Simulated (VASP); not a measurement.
# Ir (Fm-3m) in VASP: notebook

Runs on Ir. Level: PBEsol. Tasks: single point, relaxation of cell and atoms.

Everything below comes from runs of VASP 6.6.1. Logs are shortened: lines on timing, memory, paths and dates and some standing lists are left out, and cuts for length are marked.

## (1) The cell of the first run

The structure is cubic, space group Fm-3m (No. 225). The conventional cell has a = 3.746 Å, b = 3.746 Å, c = 3.746 Å, α = 90.00°, β = 90.00°, γ = 90.00°. Within 3.5 Å of Ir (site symmetry m-3m) lie 12 Ir at 2.65 Å.

## (2) Single point, PBEsol

INCAR

```
SYSTEM = Ir
PREC = Accurate
ENCUT = 520
EDIFF = 1E-7
ISMEAR = -1
SIGMA = 0.05
LREAL = .FALSE.
LASPH = .TRUE.
NELM = 100
ALGO = Normal
ISIF = 2
LWAVE = .FALSE.
LCHARG = .FALSE.
GGA = PS
NBANDS = 10
```

KPOINTS

```
Automatic mesh
0
G
  12 12 12
  0 0 0
```

POSCAR

```
Ir
1.0
    0.0000000000      1.8729528657      1.8729528657
    1.8729528657      0.0000000000      1.8729528657
    1.8729528657      1.8729528657      0.0000000000
Ir
1
Direct
    0.0000000000      0.0000000000      0.0000000000
```

Potentials or basis: VASP PAW PBE potentials, release 64 (Ir).

On the command line:

```sh
$ cat potpaw_PBE.64/Ir/POTCAR > POTCAR
$ mpirun -np 1 vasp_std > vasp.out
```

OUTCAR:

```text
SYSTEM = Ir
   PREC = Accurate
   ENCUT = 520
   EDIFF = 1E-7
   ISMEAR = -1
   LREAL = .FALSE.
   LASPH = .TRUE.
   NELM = 100
   ISIF = 2
   GGA = PS

 ion  position               nearest neighbor table
   1  0.000  0.000  0.000-

  LATTYP: Found a face centered cubic cell.
 ALAT       =     3.7459057314

  Lattice vectors:

 A1 = (   0.0000000000,   1.8729528657,   1.8729528657)
 A2 = (   1.8729528657,   0.0000000000,   1.8729528657)
 A3 = (   1.8729528657,   1.8729528657,   0.0000000000)

Analysis of symmetry for initial positions (statically):
=====================================================================
 Subroutine PRICEL returns:
 Original cell was already a primitive cell.

 Routine SETGRP: Setting up the symmetry group for a
 face centered cubic supercell.

 Subroutine GETGRP returns: Found 48 space group operations
 (whereof 48 operations were pure point group operations)
 out of a pool of 48 trial point group operations.

The static configuration has the point symmetry O_h .

Analysis of symmetry for dynamics (positions and initial velocities):
=====================================================================
 Subroutine PRICEL returns:
 Original cell was already a primitive cell.

 Routine SETGRP: Setting up the symmetry group for a
 face centered cubic supercell.

 Subroutine GETGRP returns: Found 48 space group operations
 (whereof 48 operations were pure point group operations)
 out of a pool of 48 trial point group operations.

The dynamic configuration has the point symmetry O_h .

 Subroutine INISYM returns: Found 48 space group operations
 (whereof 48 operations are pure point group operations),
 and found     1 'primitive' translations

----------------------------------------------------------------------------------------

                                     Primitive cell

  volume of cell :      13.1405

  direct lattice vectors                    reciprocal lattice vectors
     0.000000000  1.872952866  1.872952866    -0.266958133  0.266958133  0.266958133
     1.872952866  0.000000000  1.872952866     0.266958133 -0.266958133  0.266958133
     1.872952866  1.872952866  0.000000000     0.266958133  0.266958133 -0.266958133

  length of vectors
     2.648755344  2.648755344  2.648755344     0.462385050  0.462385050  0.462385050

  position of ions in fractional coordinates (direct lattice)
[... 79 lines left out ...]
   EDIFFG = 0.1E-05   stopping-criterion for IOM
   NSW    =      0    number of steps for IOM
   IBRION =     -1    ionic relax: 0-MD 1-quasi-New 2-CG
   NFREE  =      0    steps in history (QN), initial steepest desc. (CG)
   ISIF   =      2    stress and relaxation
   ISYM   =      2    0-nonsym 1-usesym 2-fastsym
   POTIM  = 0.5000    time-step for ionic-motion
   TEBEG  =    0.0;   TEEND  =   0.0 temperature during run
   PSTRESS=    0.0 pullay stress
   NELECT =       9.0000    total number of electrons
   NUPDOWN=      -1.0000    fix difference up-down
   EMIN   =  10.00;   EMAX   =-10.00  energy-range for DOS
   EFERMI =   0.00;   METHOD = LEGACY
   ISMEAR =    -1;   SIGMA  =   0.05  broadening in eV -4-tet -1-fermi 0-gaus
   EFERMI_NEDOS =   21; number of points for ismear=-14 and -15
   IALGO  =     38    algorithm
   IMIX   =      4    mixing-type and parameters
     AMIX     =   0.40;   BMIX     =  1.00
     AMIX_MAG =   1.60;   BMIX_MAG =  1.00
  volume/ion in A,a.u.               =      13.14        88.68
  Fermi-wavevector in a.u.,A,eV,Ry     =   1.443064  2.726995 28.333217  2.082433
  Thomas-Fermi vector in A             =   2.561513
   LORBIT       =      0    0 simple, 1 ext, 2 COOP (PROOUT), +10 PAW based schemes
   GGA     = PS    functional components
   LHFCALC =     F    Hartree Fock is set to
   AEXX    =    0.0000 exact exchange contribution
   IVDW    =     0    specifies the selected vdW correction
   LEPSILON=     F    determine dielectric tensor
   LRPA    =     F    only Hartree local field effects (RPA)
 non-spin polarized calculation
  energy-cutoff  :      520.00
  volume of cell :       13.14
 maximum number of plane-waves:       366
   NGX =  9   NGY =  9   NGZ =  9

 number of electron       9.0000000 magnetization

 Free energy of the ion-electron system (eV)
  ---------------------------------------------------
  ext. energy  EPLUGINS =         0.00000000
  ---------------------------------------------------
  free energy    TOTEN  =        -9.75447687 eV

  energy without entropy =       -9.75027465  energy(sigma->0) =       -9.75237576

 E-fermi :  11.6292     XC(G=0): -14.5389

 val. band max:       11.6289947470   @ k =  -0.2500   0.0833   0.0000
 cond. band min:      11.6702836460   @ k =   0.4167   0.4167   0.0000
 fundamental gap:      0.0412888989
 Fermi energy:        11.6291661325

 k-point     1 :       0.0000    0.0000    0.0000
  band No.  band energies     occupation
      1      -0.4299      2.00000
      2       7.2090      2.00000
      3       7.2090      2.00000
      4       7.2090      2.00000
      5      10.2567      2.00000
      6      10.2567      2.00000
      7      25.7284      0.00000
      8      31.7488      0.00000
      9      31.7488      0.00000
     10      31.7488      0.00000
[... 287 lines left out ...]
 k-point    24 :      -0.4167    0.1667    0.0000
  band No.  band energies     occupation
      1       3.6489      2.00000
      2       6.2212      2.00000
      3       8.0065      2.00000
      4       8.2322      2.00000
      5      12.1020      0.00016
      6      15.6543      0.00000
      7      19.4817      0.00000
      8      27.1596      0.00000
      9      29.8050      0.00000
     10      31.9655      0.00000

 [... further k-points ...]

------------------------ aborting loop because EDIFF is reached ----------------------------------------

  FORCE on cell =-STRESS in cart. coord.  units (eV):
  Direction    XX          YY          ZZ          XY          YZ          ZX
  --------------------------------------------------------------------------------------
  -------------------------------------------------------------------------------------
  Total        2.6037269      2.6037269      2.6037269      0.0000000      0.0000000     -0.0000000
  in kB      317.4647249    317.4647249    317.4647249      0.0000000      0.0000000     -0.0000000
  external PRESSURE =     317.4647249 kB  Pullay stress =       0.0000000 kB

 VOLUME and BASIS-vectors are now :
 -----------------------------------------------------------------------------
  energy-cutoff  :      520.00
  volume of cell :       13.14
      direct lattice vectors                 reciprocal lattice vectors
     0.000000000  1.872952866  1.872952866    -0.266958133  0.266958133  0.266958133
     1.872952866  0.000000000  1.872952866     0.266958133 -0.266958133  0.266958133
     1.872952866  1.872952866  0.000000000     0.266958133  0.266958133 -0.266958133

 POSITION                                       TOTAL-FORCE (eV/Angst)
 -----------------------------------------------------------------------------------
      0.00000      0.00000      0.00000        -0.000000      0.000000      0.000000
 -----------------------------------------------------------------------------------
    total drift:                                0.000000      0.000000      0.000000

  FREE ENERGIE OF THE ION-ELECTRON SYSTEM (eV)
  ---------------------------------------------------
  free  energy   TOTEN  =        -9.7544768710 eV

  energy  without entropy=       -9.7502746502  energy(sigma->0) =       -9.75237576
```

OSZICAR:

```text
N       E                     dE             d eps       ncg     rms          rms(c)
DAV:   1     0.489479700794E+02    0.48948E+02   -0.44442E+03  1456   0.834E+02
DAV:   2    -0.947038488488E+01   -0.58418E+02   -0.55778E+02  1474   0.204E+02
DAV:   3    -0.103431283148E+02   -0.87274E+00   -0.87161E+00  1764   0.297E+01
DAV:   4    -0.103506380955E+02   -0.75098E-02   -0.75085E-02  1652   0.250E+00
DAV:   5    -0.103507730065E+02   -0.13491E-03   -0.13491E-03  1634   0.321E-01    0.193E+01
DAV:   6    -0.987097468182E+01    0.47980E+00   -0.72004E-01  1628   0.105E+01    0.809E+00
DAV:   7    -0.976204299707E+01    0.10893E+00   -0.28357E-01  1766   0.606E+00    0.143E+00
DAV:   8    -0.976048795743E+01    0.15550E-02   -0.18644E-03  1560   0.444E-01    0.126E+00
DAV:   9    -0.975450915980E+01    0.59788E-02   -0.32046E-03  1586   0.834E-01    0.535E-02
DAV:  10    -0.975447507388E+01    0.34086E-04   -0.34188E-05  2104   0.726E-02    0.301E-02
DAV:  11    -0.975447684837E+01   -0.17745E-05   -0.20395E-06  1616   0.103E-02    0.544E-03
DAV:  12    -0.975447687101E+01   -0.22639E-07   -0.37975E-08  1004   0.216E-03
   1 F= -.97544769E+01 E0= -.97523758E+01  d E =-.420222E-02
```

stdout:

```text
POSCAR found type information on POSCAR Ir
 POSCAR found :  1 types and       1 ions
 scaLAPACK will be used
 -----------------------------------------------------------------------------
|                                                                             |
|                                                                             |
|     You enforced a specific xc type in the INCAR file but a different       |
|     I HOPE YOU KNOW WHAT YOU ARE DOING!                                     |
|                                                                             |
 -----------------------------------------------------------------------------

 LDA part: xc-table for (Slater+PW92), standard interpolation
 POSCAR, INCAR and KPOINTS ok, starting setup
 FFT: planning ... GRIDC
 FFT: planning ... GRID_SOFT
 FFT: planning ... GRID
 WAVECAR not read
 entering main loop
```

It took 5.5 s on 1 thread of Intel Xeon 6975P-C (Granite Rapids), shared host; peak memory 0.13 GiB.

What came out:

* Free energy: -9.7545 eV
* Pressure: 31.7 GPa
* Band gap on the k mesh: zero (an odd number of electrons rules out a gap without spin polarisation)

Levels at points of the mesh, in eV from the Fermi level:
```tsv
k point	band 1	band 2	band 3	band 4	band 5	band 6	band 7	band 8	band 9
(0.00, 0.00, 0.00)	-12.06	-4.42	-4.42	-4.42	-1.37	-1.37	14.10	20.12	20.12
(0.50, 0.00, 0.00)	-9.01	-4.54	-4.54	-1.05	0.99	0.99	7.97	13.64	20.35
(0.50, 0.50, 0.00)	-8.90	-8.27	0.97	1.61	1.65	1.65	11.48	11.97	11.97
```

Caveat: the cell stands under pressure; the PAW data sets were made with another functional, which shifts forces and pressure a little; spin-orbit coupling is left out, which moves the levels of the heavy elements.

## (3) Relaxation of cell and atoms, PBEsol

This run uses another cell than the first one, of 14.06 Å³/atom.

INCAR

```
  PREC = Accurate
  ENCUT = 600
  EDIFF = 1E-7
  ISMEAR = -1
  SIGMA = 0.05
  LREAL = F
  LASPH = T
  NELM = 60
  ALGO = Normal
  ISIF = 3
  LWAVE = F
  LCHARG = F
  GGA = PS
  IBRION = 2
  NSW = 80
  EDIFFG = -0.02
```

KPOINTS

```
Automatic mesh
0
Gamma
  12 12 12
```

POSCAR

```
Ir
1.0
    0.0000000000      1.9156000000      1.9156000000
    1.9156000000      0.0000000000      1.9156000000
    1.9156000000      1.9156000000      0.0000000000
Ir
1
Direct
    0.0000000000      0.0000000000      0.0000000000
```

Potentials or basis: VASP PAW PBE potentials, release 64 (Ir).

On the command line:

```sh
$ cat potpaw_PBE.64/Ir/POTCAR > POTCAR
$ mpirun -np 1 vasp_std > vasp.out
```

Wall time 12 s (1 thread of Intel Xeon 6975P-C (Granite Rapids), shared host); peak memory 0.15 GiB.

The run converged. Its results:

- Free energy: -9.8408 eV
- Relaxed volume: 14.07 Å³/atom
- Relaxed cell: a = 2.710 Å, b = 2.710 Å, c = 2.710 Å, α = 60.00°, β = 60.00°, γ = 60.00°
- Space group after relaxing (to 0.1 Å): Fm-3m (No. 225)
- Energy gained by relaxing: 0.0 meV/atom
- Ionic steps: 3
- Pressure after relaxing: 0.0 GPa
- Band gap on the k mesh: zero (an odd number of electrons rules out a gap without spin polarisation)

Final structure:
```
Ir
1.0
     0.00000    1.91620    1.91620
     1.91620    0.00000    1.91620
     1.91620    1.91620    0.00000
Ir
1
Direct
  0.00000 0.00000 0.00000
```

Levels at points of the mesh, in eV from the Fermi level:
```tsv
k point	band 1	band 2	band 3	band 4	band 5	band 6	band 7	band 8
(0.00, 0.00, 0.00)	-11.28	-3.97	-3.97	-3.97	-1.24	-1.24	14.28	19.88
(0.50, 0.00, 0.00)	-8.23	-4.07	-4.07	-0.87	0.88	0.88	7.24	13.80
(0.50, 0.50, 0.00)	-8.04	-7.46	0.85	1.46	1.46	1.61	10.50	11.65
```

Caveat: the PAW data sets were made with another functional, which shifts forces and pressure a little; spin-orbit coupling is left out, which moves the levels of the heavy elements.

The gap in the log of VASP goes by the Fermi energy; the results here count the filled bands.